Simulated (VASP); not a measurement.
Runs of VASP 6.6.1 on MgSe. The structure is that of space group P-6m2 (No. 187), or close to it. The cells are those of the table. 

| level | cell | gap on the mesh (eV) | pressure (GPa) |
| --- | --- | --- | --- |
| RPBE+D4 | a = 3.733, b = 3.733, c = 3.453 Å, angles 90.0, 90.0, 120.0°, 2 atoms | 0.71 | -0.2 |
| revPBE+D4 | a = 3.742, b = 3.742, c = 3.454 Å, angles 90.0, 90.0, 120.0°, 2 atoms | 0.71 | -0.2 |
| PBE | a = 4.490, b = 4.490, c = 2.759 Å, angles 90.0, 90.0, 120.0°, 2 atoms | none | (a) |
| revPBE+D3(BJ) | a = 3.708, b = 3.708, c = 3.431 Å, angles 90.0, 90.0, 120.0°, 2 atoms | 0.66 | -0.2 |

Alike in all rows: task single point; potentials or basis VASP PAW PBE potentials, release 64 (Mg, Se); no spin polarisation; k mesh 7 × 7 × 10; cutoff (eV) 600; smearing fermi-dirac 0.05 eV.

Fill in the values left out.

(a) 2.7.

Caveats: the PAW data sets were made with another functional, which shifts forces and pressure a little (at least some runs); an odd mesh through Γ misses points on the zone boundary, where band edges can lie (at least some runs).

A k mesh can miss the band edges, and the runs leave out spin-orbit coupling on Se.

A gap of «none» marks levels without a gap at the run's occupations.

Wall times with 2 atoms in the input: PBE single point, 19 s; RPBE+D4 single point, 30 s; revPBE+D4 single point, 31 s; revPBE+D3(BJ) single point, 38 s. They ran on one MPI rank of Intel Xeon 8259CL or Intel Xeon Platinum 8259CL (Skylake/Cascade Lake). Launch command: `mpirun -np 1 vasp_std > vasp.out`. This isn't a like-for-like benchmark. The hosts were shared, so the times are rough.
